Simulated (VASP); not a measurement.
# Si5Cl in VASP: single point with PBE+D3(BJ)

Aim: the single point of Si5Cl with PBE+D3(BJ).

All numbers are computed with VASP 6.6.1; they aren't measurements. Logs are shortened: lines on timing, memory, paths and dates and some standing lists are left out, and cuts for length are marked.

## Step 1: The cell of the first run

The cell holds a slab with vacuum, 12 atoms: a = 3.833 Å, b = 3.833 Å, c = 31.462 Å, α = 90.00°, β = 90.00°, γ = 120.00°.

## Step 2: Single point, PBE+D3(BJ)

Input file INCAR:

```
SYSTEM = Si5Cl
ALGO = Normal ; DIPOL = 0.5 0.5 0.500
EDIFF = 1E-6 ; ENCUT = 400
GGA = PE ; GGA_COMPAT = .FALSE.
IDIPOL = 3 ; ISIF = 2
ISMEAR = 0 ; IVDW = 12
LASPH = .TRUE. ; LCHARG = .FALSE.
LDIPOL = .TRUE. ; LREAL = .FALSE.
LWAVE = .FALSE. ; NBANDS = 39
NELM = 120 ; NELMDL = -8
PREC = Accurate ; SIGMA = 0.03
```

Input file KPOINTS:

```
k-points
0
G
  9 9 1
  0 0 0
```

Input file POSCAR:

```
Si5Cl
1.0
    3.8332910705     -0.0000000288      0.0000000000
   -1.9166455103      3.3197274615      0.0000000000
    0.0000000000      0.0000000000     31.4619052661
Si Cl
10 2
Direct
    0.0000000000      0.0000000000      0.2888787800
    0.6666666667      0.3333333333      0.3133896412
    0.6666666667      0.3333333333      0.3880822200
    0.3333333333      0.6666666667      0.4129862564
    0.3333333333      0.6666666667      0.4875753041
    0.0000000000      0.0000000000      0.5124254684
    0.0000000000      0.0000000000      0.5870141594
    0.6666666667      0.3333333333      0.6119182965
    0.6666666667      0.3333333333      0.6866109188
    0.3333333333      0.6666666667      0.7111217217
    0.3333333333      0.6666666667      0.7769548557
    0.0000000000      0.0000000000      0.2230455453
```

Potentials or basis: VASP PAW PBE potentials, release 64 (Si, Cl).

The run is started by

```
$ cat potpaw_PBE.64/Si/POTCAR potpaw_PBE.64/Cl/POTCAR > POTCAR
$ mpirun -np 1 vasp_std > vasp.out
```

OUTCAR:

```text
SYSTEM = Si5Cl
   EDIFF = 1E-6
   ENCUT = 400
   GGA = PE
   ISIF = 2
   ISMEAR = 0
   IVDW = 12
   LASPH = .TRUE.
   LREAL = .FALSE.
   NELM = 120
   NELMDL = -8
   PREC = Accurate
 IVDW          = 12

 ion  position               nearest neighbor table
   1  0.000  0.000  0.289-  12 2.07   2 2.34   2 2.34   2 2.34
   2  0.667  0.333  0.313-   1 2.34   1 2.34   1 2.34   3 2.35
   3  0.667  0.333  0.388-   4 2.35   4 2.35   4 2.35   2 2.35
   4  0.333  0.667  0.413-   5 2.35   3 2.35   3 2.35   3 2.35
   5  0.333  0.667  0.488-   4 2.35   6 2.35   6 2.35   6 2.35
   6  0.000  0.000  0.512-   7 2.35   5 2.35   5 2.35   5 2.35
   7  0.000  0.000  0.587-   6 2.35   8 2.35   8 2.35   8 2.35
   8  0.667  0.333  0.612-   7 2.35   7 2.35   7 2.35   9 2.35
   9  0.667  0.333  0.687-  10 2.34  10 2.34  10 2.34   8 2.35
  10  0.333  0.667  0.711-  11 2.07   9 2.34   9 2.34   9 2.34
  11  0.333  0.667  0.777-  10 2.07
  12  0.000  0.000  0.223-   1 2.07

  LATTYP: Found a hexagonal cell.
 ALAT       =     3.8332910705
 C/A-ratio  =     8.2075440366

  Lattice vectors:

 A1 = (   3.8332910705,  -0.0000000288,   0.0000000000)
 A2 = (  -1.9166455103,   3.3197274615,   0.0000000000)
 A3 = (   0.0000000000,   0.0000000000,  31.4619052661)

Analysis of symmetry for initial positions (statically):
=====================================================================
 Subroutine PRICEL returns:
 Original cell was already a primitive cell.

 Routine SETGRP: Setting up the symmetry group for a
 hexagonal supercell.

 Subroutine GETGRP returns: Found 12 space group operations
 (whereof  6 operations were pure point group operations)
 out of a pool of 24 trial point group operations.

The static configuration has the point symmetry C_3v.
 The point group associated with its full space group is D_3d.

Analysis of symmetry for dynamics (positions and initial velocities):
=====================================================================
 Subroutine PRICEL returns:
 Original cell was already a primitive cell.

 Routine SETGRP: Setting up the symmetry group for a
 hexagonal supercell.

 Subroutine GETGRP returns: Found 12 space group operations
 (whereof  6 operations were pure point group operations)
 out of a pool of 24 trial point group operations.

The dynamic configuration has the point symmetry C_3v.
 The point group associated with its full space group is D_3d.

 Subroutine INISYM returns: Found 12 space group operations
 (whereof  6 operations are pure point group operations),
 and found     1 'primitive' translations

----------------------------------------------------------------------------------------

                                     Primitive cell

  volume of cell :     400.3679

  direct lattice vectors                    reciprocal lattice vectors
     3.833291071 -0.000000029  0.000000000     0.260872442  0.150614772  0.000000000
    -1.916645510  3.319727461  0.000000000     0.000000002  0.301229548  0.000000000
     0.000000000  0.000000000 31.461905266     0.000000000  0.000000000  0.031784471

  length of vectors
     3.833291071  3.833291070 31.461905266     0.301229548  0.301229548  0.031784471

  position of ions in fractional coordinates (direct lattice)
     0.000000000  0.000000000  0.288878780
     0.666666667  0.333333333  0.313389641
     0.666666667  0.333333333  0.388082220
     0.333333333  0.666666667  0.412986256
     0.333333333  0.666666667  0.487575304
     0.000000000  0.000000000  0.512425468
     0.000000000  0.000000000  0.587014159
     0.666666667  0.333333333  0.611918297
     0.666666667  0.333333333  0.686610919
     0.333333333  0.666666667  0.711121722
     0.333333333  0.666666667  0.776954856
     0.000000000  0.000000000  0.223045545

  ion indices of the primitive-cell ions
   primitive index   ion index
                 1           1
                 2           2
                 3           3
                 4           4
                 5           5
                 6           6
                 7           7
                 8           8
                 9           9
                10          10
                11          11
                12          12

----------------------------------------------------------------------------------------

 KPOINTS: k-points

Automatic generation of k-mesh.
 Grid dimensions read from file:
 generate k-points for:    9    9    1

 Generating k-lattice:

  Cartesian coordinates                     Fractional coordinates (reciprocal lattice)
     0.028985827  0.016734975  0.000000000     0.111111111  0.000000000  0.000000000
     0.000000000  0.033469950  0.000000000     0.000000000  0.111111111  0.000000000
     0.000000000  0.000000000  0.031784471     0.000000000  0.000000000  1.000000000

  Length of vectors
     0.033469950  0.033469950  0.031784471

  Shift w.r.t. Gamma in fractional coordinates (k-lattice)
     0.000000000  0.000000000  0.000000000

 Subroutine IBZKPT returns following result:
 ===========================================

 Found     12 irreducible k-points:

 Following reciprocal coordinates:
            Coordinates               Weight
  0.000000  0.000000  0.000000      1.000000
  0.111111 -0.000000  0.000000      6.000000
  0.222222 -0.000000  0.000000      6.000000
  0.333333 -0.000000  0.000000      6.000000
  0.444444 -0.000000  0.000000      6.000000
  0.111111  0.111111  0.000000      6.000000
  0.222222  0.111111  0.000000     12.000000
  0.333333  0.111111  0.000000     12.000000
  0.444444  0.111111  0.000000      6.000000
  0.222222  0.222222  0.000000      6.000000
  0.333333  0.222222  0.000000     12.000000
  0.333333  0.333333  0.000000      2.000000
   k-points           NKPTS =     12   k-points in BZ     NKDIM =     12   number of bands    NBANDS=     39
   number of dos      NEDOS =    301   number of ions     NIONS =     12
   total plane-waves  NPLWV = 164640
   dimension x,y,z NGX =    28 NGY =   28 NGZ =  210
   dimension x,y,z NGXF=    56 NGYF=   56 NGZF=  420
   ions per type =              10   2
   NGX,Y,Z   is equivalent  to a cutoff of  12.14, 12.14, 11.10 a.u.
   NGXF,Y,Z  is equivalent  to a cutoff of  24.29, 24.29, 22.19 a.u.
 SYSTEM =  Si5Cl
   PREC   = accura    normal or accurate (medium, high low for compatibility)
   ISTART =      0    job   : 0-new  1-cont  2-samecut
   ICHARG =      2    charge: 1-file 2-atom 10-const
   ISPIN  =      1    spin polarized calculation?
   LNONCOLLINEAR =      F non collinear calculations
   LSORBIT =      F    spin-orbit coupling
   LASPH  =      T    aspherical Exc in radial PAW
   ENCUT  =  400.0 eV  29.40 Ry    5.42 a.u.   6.25  6.25 51.31*2*pi/ulx,y,z
   NELM   =    120;   NELMIN=  2; NELMDL= -8     # of ELM steps
   EDIFF  = 0.1E-05   stopping-criterion for ELM
   LREAL  =      F    real-space projection
   EDIFFG = 0.1E-04   stopping-criterion for IOM
   NSW    =      0    number of steps for IOM
   IBRION =     -1    ionic relax: 0-MD 1-quasi-New 2-CG
   NFREE  =      0    steps in history (QN), initial steepest desc. (CG)
   ISIF   =      2    stress and relaxation
   ISYM   =      2    0-nonsym 1-usesym 2-fastsym
   POTIM  = 0.5000    time-step for ionic-motion
   TEBEG  =    0.0;   TEEND  =   0.0 temperature during run
   PSTRESS=    0.0 pullay stress
   NELECT =      54.0000    total number of electrons
   NUPDOWN=      -1.0000    fix difference up-down
   EMIN   =  10.00;   EMAX   =-10.00  energy-range for DOS
   EFERMI =   0.00;   METHOD = LEGACY
   ISMEAR =     0;   SIGMA  =   0.03  broadening in eV -4-tet -1-fermi 0-gaus
   EFERMI_NEDOS =   21; number of points for ismear=-14 and -15
   IALGO  =     38    algorithm
   IMIX   =      4    mixing-type and parameters
     AMIX     =   0.40;   BMIX     =  1.00
     AMIX_MAG =   1.60;   BMIX_MAG =  1.00
  volume/ion in A,a.u.               =      33.36       225.15
  Fermi-wavevector in a.u.,A,eV,Ry     =   0.839562  1.586543  9.590272  0.704865
  Thomas-Fermi vector in A             =   1.953801
   LORBIT       =      0    0 simple, 1 ext, 2 COOP (PROOUT), +10 PAW based schemes
   GGA     = PE    functional components
   LHFCALC =     F    Hartree Fock is set to
   AEXX    =    0.0000 exact exchange contribution
   IVDW    =    12    specifies the selected vdW correction
   LEPSILON=     F    determine dielectric tensor
   LRPA    =     F    only Hartree local field effects (RPA)
 non-spin polarized calculation
 Gauss-broadening in eV      SIGMA  =   0.03
  energy-cutoff  :      400.00
  volume of cell :      400.37
 maximum number of plane-waves:      7303
 NGX is ok and might be reduce to    28
   NGX = 13   NGY = 13   NGZ =103

 number of electron      54.0000002 magnetization

 dipolmoment           0.000000      0.000000     -0.000104 electrons x Angstroem

 Free energy of the ion-electron system (eV)
  ---------------------------------------------------
  ext. energy  EPLUGINS =         0.00000000
  ---------------------------------------------------
  free energy    TOTEN  =       -60.60831381 eV

  energy without entropy =      -60.60831381  energy(sigma->0) =      -60.60831381

 E-fermi :   1.1423     XC(G=0):  -6.0559

 val. band max:        0.9512195173   @ k =   0.0000   0.0000   0.0000
 cond. band min:       1.7274323938   @ k =   0.4444  -0.0000   0.0000
 fundamental gap:      0.7762128765
 Fermi energy:         1.1422702035

 k-point     1 :       0.0000    0.0000    0.0000
  band No.  band energies     occupation
      1     -14.8108      2.00000
      2     -14.8093      2.00000
      3     -10.9237      2.00000
      4     -10.5598      2.00000
      5     -10.0087      2.00000
      6      -9.3799      2.00000
[... 31 lines left out ...]
     38       4.3435      0.00000
     39       4.3877      0.00000
[... 460 lines left out ...]
     38       6.8225      0.00000
     39       6.8971      0.00000

------------------------ aborting loop because EDIFF is reached ----------------------------------------

 vacuum level on the upper side and lower side of the slab       (xc-potential included)        -0.127        -0.125

 Edisp (eV)   -3.22431

 E8    (eV) :    -1.3361

  FORCE on cell =-STRESS in cart. coord.  units (eV):
  Direction    XX          YY          ZZ          XY          YZ          ZX
  --------------------------------------------------------------------------------------
  -------------------------------------------------------------------------------------
  Total       0.48045     0.48045    -0.32689     0.00000    -0.00000     0.00000
  in kB       1.92266     1.92266    -1.30815     0.00000    -0.00000     0.00000
  external pressure =        0.85 kB  Pullay stress =        0.00 kB

 VOLUME and BASIS-vectors are now :
 -----------------------------------------------------------------------------
  energy-cutoff  :      400.00
  volume of cell :      400.37
      direct lattice vectors                 reciprocal lattice vectors
     3.833291071 -0.000000029  0.000000000     0.260872442  0.150614772  0.000000000
    -1.916645510  3.319727461  0.000000000     0.000000002  0.301229548  0.000000000
     0.000000000  0.000000000 31.461905266     0.000000000  0.000000000  0.031784471

 POSITION                                       TOTAL-FORCE (eV/Angst)
 -----------------------------------------------------------------------------------
      0.00000      0.00000      9.08868        -0.000000     -0.000000     -0.046471
      1.91665      1.10658      9.85984        -0.000000     -0.000000      0.000518
      1.91665      1.10658     12.20981         0.000000     -0.000000      0.003579
      0.00000      2.21315     12.99333        -0.000000      0.000000      0.000512
      0.00000      2.21315     15.34005         0.000000      0.000000     -0.001909
      0.00000      0.00000     16.12188        -0.000000     -0.000000      0.001909
      0.00000      0.00000     18.46858         0.000000      0.000000     -0.000512
      1.91665      1.10658     19.25212        -0.000000      0.000000     -0.003579
      1.91665      1.10658     21.60209         0.000000      0.000000     -0.000518
      0.00000      2.21315     22.37324        -0.000000      0.000000      0.046471
      0.00000      2.21315     24.44448         0.000000      0.000000     -0.046887
      0.00000      0.00000      7.01744        -0.000000     -0.000000      0.046887
 -----------------------------------------------------------------------------------
    total drift:                                0.000000     -0.000000     -0.004901

  FREE ENERGIE OF THE ION-ELECTRON SYSTEM (eV)
  ---------------------------------------------------
  free  energy   TOTEN  =       -63.8326262840 eV

  energy  without entropy=      -63.8326262840  energy(sigma->0) =      -63.83262628

 vacuum level on the upper side and lower side of the slab         6.545         6.547
```

Wall time 12 min (1 thread of Intel Xeon 8259CL, shared host); peak memory 0.41 GiB.

Results:

* Free energy: -63.8326 eV
* Largest force: 0.047 eV/Å
* Band gap on the k mesh: 0.78 eV (least direct gap 1.58 eV)
* Dispersion energy per atom: -0.269 eV

Forces on the atoms (eV/Å):
```
Si   0.000  0.000 -0.046
Si   0.000  0.000  0.001
Si   0.000  0.000  0.004
Si   0.000  0.000  0.001
Si   0.000  0.000 -0.002
Si   0.000  0.000  0.002
Si   0.000  0.000 -0.001
Si   0.000  0.000 -0.004
Si   0.000  0.000 -0.001
Si   0.000  0.000  0.046
Cl   0.000  0.000 -0.047
Cl   0.000  0.000  0.047
```

Levels at points of the mesh, in eV from the valence-band top:
| k point | band 25 | band 26 | band 27 | band 28 | band 29 | band 30 |
| --- | --- | --- | --- | --- | --- | --- |
| (0.00, 0.00, 0.00) | -0.17 | 0.00 | 0.00 | 1.58 | 1.72 | 1.87 |

Caveat: semilocal functionals underestimate gaps, and a narrow one can read as zero.
